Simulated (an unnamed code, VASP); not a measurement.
**InCuO in VASP and in the unnamed code**

```
CELL_PARAMETERS angstrom
3.83869 0.00000 0.00000
0.00000 3.83869 0.00000
0.00000 0.00000 3.64312
ATOMIC_POSITIONS crystal
In 0.50000 0.50000 0.50000
Cu 0.00000 0.00000 0.00000
O 0.00000 0.00000 0.50000
```

Alike in both runs: functional PBE; k mesh 6 × 6 × 6; occupations gaussian, width 0.1 eV; collinear spin.

The unnamed code relaxed the structure, and its values are those at the end. VASP's run is a single point on that final structure, the one shown.

```csv
,VASP,unnamed code
version,VASP 6.6.1,unnamed code
potentials or method,"VASP PAW PBE potentials, release 64 (In_d, Cu, O)","scalar-relativistic, plane waves, PAW"
plane-wave cutoff (eV),520,420
valence electrons in the cell,30,38
```

VASP gave:

```
gap on the k mesh at the Fermi level (eV) : none
pressure (GPa)                            : 0.3
net moment per atom (μB)                  : 0.00
```

Task: Which values does the unnamed code return?

Result: gap on the k mesh at the Fermi level (eV): none; pressure (GPa): 0.0; net moment per atom (μB): 0.00.

A gap of «none» marks a metal or a gap that the smearing closes. With one functional, cell and mesh, what is left measures potentials, basis and numerics. VASP's potentials hold 30 valence electrons a cell and the unnamed code's 38, so a difference there can come from the potentials and not from the codes. The unnamed code's warnings: seeded moment not kept.

Time and hardware:

- unnamed code: 41 s of wall time on 1 thread of an AMD EPYC 9R45 (Zen 5), started by `dft run input.yaml --threads 1 --pin off --max-ram 2560MiB --backend cpu --events-out ev --progress --plain --runs-dir out`.

Each run was timed once on a host shared with other jobs, which can slow it. The unnamed code's time covers its whole relaxation, of 18 steps. The unnamed code was a development build.
